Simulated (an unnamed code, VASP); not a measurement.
**Mg in VASP and in the unnamed code**

```
Mg
1.0
    -1.79765    1.79765    1.79765
     1.79765   -1.79765    1.79765
     1.79765    1.79765   -1.79765
Mg
1
Direct
  0.00000 0.00000 0.00000
```

Alike in both runs: task relaxation of cell and atoms; functional LDA; k mesh 12 × 12 × 12; occupations fermi-dirac, width 0.1 eV; no spin polarisation.

|  | VASP | unnamed code |
| --- | --- | --- |
| version | VASP 6.6.1 | unnamed code |
| potentials or method | VASP PAW LDA potentials, release 64 (Mg), cutoff 600 eV | plane waves (420 eV) with PAW, scalar-relativistic |
| valence electrons in the cell | 2 | 10 |

VASP gave:

| Quantity | Value |
| --- | --- |
| relaxed volume (Å³/atom) | 21.43 |
| relaxed cell length with the largest relative difference (Å) | 3.031 |

Task: Which values does the unnamed code return?

Result: Relaxed volume (Å³/atom): 21.59; relaxed cell length with the largest relative difference (Å): 3.038.

LDA's correlation is that of Perdew and Zunger in VASP and of Perdew and Wang (1992) in the unnamed code. VASP's potentials hold 2 valence electrons a cell and the unnamed code's 10, so a difference there can come from the potentials and not from the codes.

How long it took:

|  | VASP | unnamed code |
| --- | --- | --- |
| wall time | not given | 2.1 s |
| run on | 1 core | 2 threads |
| processor | Intel Xeon 6975P-C | Arm Neoverse V2 |
| launch command | `mpirun -np 1 vasp_std > vasp.out` | not recorded |

Each run was timed once on a shared host, so it is rough. The unnamed code's time covers its whole relaxation, of 5 steps. The unnamed code was a development build.
